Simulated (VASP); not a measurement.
Write the native input for VASP 6.6.1 that does the following.

```yaml
Task: single point
Functional: LDA
Potentials_or_basis: VASP PAW LDA potentials, release 64 (S, Mo_sv)
Cutoff: 400 eV
k_mesh: 12 × 12 × 1
Occupations: gaussian, width 0.03 eV
Spin: no spin polarisation
Dipole_correction: yes
Further_INCAR_settings: ALGO = Normal; EDIFF = 1e-06; NBANDS = 20; NELMDL = -8
```

The structure of MoS2 lies in POSCAR:

```
MoS2
1.0
    3.1200740388      0.0000000000      0.0000000000
   -1.5600370194      2.7020633793      0.0000000000
    0.0000000000      0.0000000000     30.0399999981
S Mo
2 1
Direct
    0.6666666667      0.3333333333      0.2332572955
    0.6666666667      0.3333333333      0.3366494955
    0.3333333333      0.6666666667      0.2849533955
```

These files were run (other wordings do the same):

INCAR

```
SYSTEM = MoS2
PREC = Accurate
ENCUT = 400
EDIFF = 1E-6
ISMEAR = 0
SIGMA = 0.03
LREAL = .False.
LASPH = .True.
NELM = 120
ALGO = Normal
ISIF = 2
LWAVE = .False.
LCHARG = .False.
LDIPOL = .True.
IDIPOL = 3
DIPOL = 0.5 0.5 0.285
GGA = CA
NBANDS = 20
GGA_COMPAT = .False.
NELMDL = -8
```

KPOINTS

```
Automatic mesh
0
Gamma
  12 12 1
  0 0 0
```

Potentials or basis: VASP PAW LDA potentials, release 64 (S, Mo_sv).

Run with:

```console
$ cat potpaw_LDA.64/S/POTCAR potpaw_LDA.64/Mo_sv/POTCAR > POTCAR
$ mpirun -np 1 vasp_std > vasp.out
```

Results of the run:

```
Largest force          : 0.014 eV/Å
Band gap on the k mesh : 1.87 eV
```

Wall time 100 s on 1 thread of Intel Xeon 8481C (shared host), peak memory 0.24 GiB.
